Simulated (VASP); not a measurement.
# Fe: single point with RPBE

Fe:

```
CELL_PARAMETERS angstrom
0.00000 1.80479 1.80479
1.80479 0.00000 1.80479
1.80479 1.80479 0.00000
ATOMIC_POSITIONS crystal
Fe 0.00000 0.00000 0.00000
```

This cell differs from its parent crystal: volume scaled by 1.12.

```
Program                : VASP 6.6.1
Task                   : single point
Functional             : RPBE
Potentials or basis    : VASP PAW PBE potentials, release 64 (Fe)
Cutoff                 : 520 eV
k mesh                 : 17 × 17 × 17
Occupations            : fermi-dirac, width 0.1 eV
Spin                   : no spin polarisation
Dipole correction      : no
Further INCAR settings : ALGO = Normal; EDIFF = 1e-06; NBANDS = 10
```

* Pressure: -22.9 GPa
* Band gap on the k mesh: zero (band 4 reaches 6.47 eV, above the bottom of band 5 at 4.86 eV)

Levels at points of the mesh, in eV from the Fermi level:
```csv
k point,band 1,band 2,band 3,band 4,band 5,band 6,band 7,band 8,band 9
"(0.00, 0.00, 0.00)",-8.05,-1.33,-1.33,-1.33,-0.07,-0.07,22.09,26.68,26.68
```

Wall time 44 s on 1 thread of AMD EPYC 7R13, with other jobs on the host, peak memory 0.11 GiB.

Caveat: the PAW data sets were made with another functional, which shifts forces and pressure a little; the run has no spin polarisation. Spin polarisation is off, so any magnetic state and its effect on volume and gap are missing.
